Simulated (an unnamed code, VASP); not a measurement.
GaAs: VASP beside the unnamed code

```xyz
2
Lattice="0.0453 2.8360 2.8360 2.8360 0.0453 2.8360 2.8360 2.8360 0.0453" Properties=species:S:1:pos:R:3 pbc="T T T"
Ga    0.0061    0.0061    0.0061
As    1.4232    1.4232    1.4232
```

Change from the starting cell: strained cell.

Alike in both runs: functional r2SCAN; k mesh 9 × 9 × 9; occupations gaussian, width 0.02 eV; no spin polarisation.

The unnamed code relaxed the structure, and its values are those at the end. VASP's run is a single point on that final structure, the one shown.

```csv
,VASP,unnamed code
version,VASP 6.6.1,unnamed code
potentials or method,"VASP PAW PBE potentials, release 64 (Ga_d, As), cutoff 550 eV","scalar-relativistic, plane waves, PAW"
valence electrons in the cell,18,28
```

The unnamed code gave:

| Item | Value |
| --- | --- |
| gap on the k mesh at the Fermi level (eV) | 1.04 |
| least direct gap on the mesh (eV) | 1.04 |
| pressure (GPa) | 1.6 |

Q: Estimate VASP's values.

A: gap on the k mesh at the Fermi level (eV): 1.02; least direct gap on the mesh (eV): 1.02; pressure (GPa): 1.7.

VASP's potentials were made for PBE, not for r2SCAN. The functional is the same, so the differences come from potentials, cutoffs and numerics. VASP's potentials hold 18 valence electrons a cell and the unnamed code's 28, so a difference there can come from the potentials and not from the codes. The unnamed code's warnings: stress scf threshold loose.

Time and hardware:

- unnamed code: 22 s of wall time on 4 threads of an Intel Xeon Platinum 8259CL (Skylake/Cascade Lake), started by `dft run input.yaml --threads 4 --pin off --max-ram 8192MiB --backend cpu --events-out ev --progress --plain --runs-dir out`.

Each time is that of a single run on a host shared with other jobs, which can slow it. The unnamed code's time covers its whole relaxation, of 4 steps. The unnamed code was a development build.
